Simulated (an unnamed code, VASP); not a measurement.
**One calculation of Al7InCl24, two programs**

INCAR

```
SYSTEM = Al7InCl24
PREC = Accurate
ENCUT = 520
EDIFF = 1E-8
ISMEAR = -1
SIGMA = 0.01
LREAL = Auto
LASPH = .TRUE.
NELM = 100
ALGO = Normal
ISIF = 2
LWAVE = .FALSE.
LCHARG = .FALSE.
GGA = PE
LEFG = .TRUE.
NBANDS = 123
```

File KPOINTS:

```
Automatic mesh
0
G
  3 3 3
  0 0 0
```

Contents of POSCAR:

```
Al7InCl24
1.0
   -1.9167378987     10.3105448398      5.9930800443
   -1.9167378987    -10.3105448398      5.9930800443
    7.8729464819      0.0000000000     -5.9930800443
In Al Cl
1 7 24
Direct
    0.0833005450      0.4166994550      0.5000000000
    0.5833005450      0.9166994550      0.5000000000
    0.5833005450      0.4166994550      0.0000000000
    0.0833005450      0.9166994550      0.0000000000
    0.4166994550      0.0833005450      0.5000000000
    0.9166994550      0.5833005450      0.5000000000
    0.9166994550      0.0833005450      0.0000000000
    0.4166994550      0.5833005450      0.0000000000
    0.7836528800      0.7836528800      0.7888121000
    0.2836528800      0.2836528800      0.7888121000
    0.2836528800      0.7836528800      0.2888121000
    0.7836528800      0.2836528800      0.2888121000
    0.2163471200      0.2163471200      0.2111879000
    0.7163471200      0.7163471200      0.2111879000
    0.7163471200      0.2163471200      0.7111879000
    0.2163471200      0.7163471200      0.7111879000
    0.5754426800      0.3957693700      0.7506351200
    0.0754426800      0.8957693700      0.7506351200
    0.0754426800      0.3957693700      0.2506351200
    0.5754426800      0.8957693700      0.2506351200
    0.6042306300      0.4245573200      0.2493648800
    0.1042306300      0.9245573200      0.2493648800
    0.1042306300      0.4245573200      0.7493648800
    0.6042306300      0.9245573200      0.7493648800
    0.4245573200      0.6042306300      0.2493648800
    0.9245573200      0.1042306300      0.2493648800
    0.9245573200      0.6042306300      0.7493648800
    0.4245573200      0.1042306300      0.7493648800
    0.3957693700      0.5754426800      0.7506351200
    0.8957693700      0.0754426800      0.7506351200
    0.8957693700      0.5754426800      0.2506351200
    0.3957693700      0.0754426800      0.2506351200
```

Input for the unnamed code:

```yaml
crystal:
  lattice:
    - [-1.9167378987, 10.3105448398, 5.9930800443]
    - [-1.9167378987, -10.3105448398, 5.9930800443]
    - [7.8729464819, 0.0, -5.9930800443]
  atoms:
    - { symbol: In, position: [0.083300545, 0.416699455, 0.5] }
    - { symbol: Al, position: [0.583300545, 0.916699455, 0.5] }
    - { symbol: Al, position: [0.583300545, 0.416699455, 0.0] }
    - { symbol: Al, position: [0.083300545, 0.916699455, 0.0] }
    - { symbol: Al, position: [0.416699455, 0.083300545, 0.5] }
    - { symbol: Al, position: [0.916699455, 0.583300545, 0.5] }
    - { symbol: Al, position: [0.916699455, 0.083300545, 0.0] }
    - { symbol: Al, position: [0.416699455, 0.583300545, 0.0] }
    - { symbol: Cl, position: [0.78365288, 0.78365288, 0.7888121] }
    - { symbol: Cl, position: [0.28365288, 0.28365288, 0.7888121] }
    - { symbol: Cl, position: [0.28365288, 0.78365288, 0.2888121] }
    - { symbol: Cl, position: [0.78365288, 0.28365288, 0.2888121] }
    - { symbol: Cl, position: [0.21634712, 0.21634712, 0.2111879] }
    - { symbol: Cl, position: [0.71634712, 0.71634712, 0.2111879] }
    - { symbol: Cl, position: [0.71634712, 0.21634712, 0.7111879] }
    - { symbol: Cl, position: [0.21634712, 0.71634712, 0.7111879] }
    - { symbol: Cl, position: [0.57544268, 0.39576937, 0.75063512] }
    - { symbol: Cl, position: [0.07544268, 0.89576937, 0.75063512] }
    - { symbol: Cl, position: [0.07544268, 0.39576937, 0.25063512] }
    - { symbol: Cl, position: [0.57544268, 0.89576937, 0.25063512] }
    - { symbol: Cl, position: [0.60423063, 0.42455732, 0.24936488] }
    - { symbol: Cl, position: [0.10423063, 0.92455732, 0.24936488] }
    - { symbol: Cl, position: [0.10423063, 0.42455732, 0.74936488] }
    - { symbol: Cl, position: [0.60423063, 0.92455732, 0.74936488] }
    - { symbol: Cl, position: [0.42455732, 0.60423063, 0.24936488] }
    - { symbol: Cl, position: [0.92455732, 0.10423063, 0.24936488] }
    - { symbol: Cl, position: [0.92455732, 0.60423063, 0.74936488] }
    - { symbol: Cl, position: [0.42455732, 0.10423063, 0.74936488] }
    - { symbol: Cl, position: [0.39576937, 0.57544268, 0.75063512] }
    - { symbol: Cl, position: [0.89576937, 0.07544268, 0.75063512] }
    - { symbol: Cl, position: [0.89576937, 0.57544268, 0.25063512] }
    - { symbol: Cl, position: [0.39576937, 0.07544268, 0.25063512] }
kpoints:
  mp_grid: { grid: [3, 3, 3] }
scf:
  occupations: { method: fermi_dirac, width: 0.01 }
hamiltonian:
  xc: pbe
  pseudopotentials: { kind: paw }
output:
  forces: true
  stress: true
  populations: true
  efg:
    quadrupole_moments_barn: { In: 0.772, Al: 0.1466, Cl: -0.08112 }
    contact_densities: true
```

Alike in both runs: task electric field gradients; functional PBE; k mesh 3 × 3 × 3; occupations fermi-dirac, width 0.01 eV; no spin polarisation.

|  | VASP | unnamed code |
| --- | --- | --- |
| version | VASP 6.6.1 | unnamed code |
| potentials or method | VASP PAW PBE potentials, release 64 (In_d, Al, Cl) | plane-wave PAW, scalar-relativistic |
| plane-wave cutoff (eV) | 520 | 420 |
| valence electrons in the cell | 202 | 202 |

|  | VASP | unnamed code | unnamed code less VASP |
| --- | --- | --- | --- |
| gap on the k mesh at the Fermi level (eV) | 5.28 | 5.27 | -0.018 |
| pressure (GPa) | 4.4 | 4.6 | +0.17 |
| traceless stress, the component that is largest in VASP (GPa) | -0.05 | -0.06 | -0.016 |
| rms of the force components (eV/Å) | 0.691 | 0.693 | +0.0021 |
| size of Vzz on the site where it differs most (V/Å²) | 107.5 | 111.6 | +4.11 |

Atom by atom the forces differ by 0.007 eV/Å (rms over components). With one functional, cell and mesh, what is left measures potentials, basis and numerics.

How long it took:

- unnamed code: 79 s of wall time on 1 thread (processor not recorded), started by `dft run input.yaml --threads 1 --pin off --max-ram 3072MiB --backend cpu --events-out ev --progress --plain --runs-dir out`.

Each run was timed once on a host shared with other jobs, which can slow it. A time includes anything else that the run computed. The unnamed code was a development build. These times show the scale of the cost.
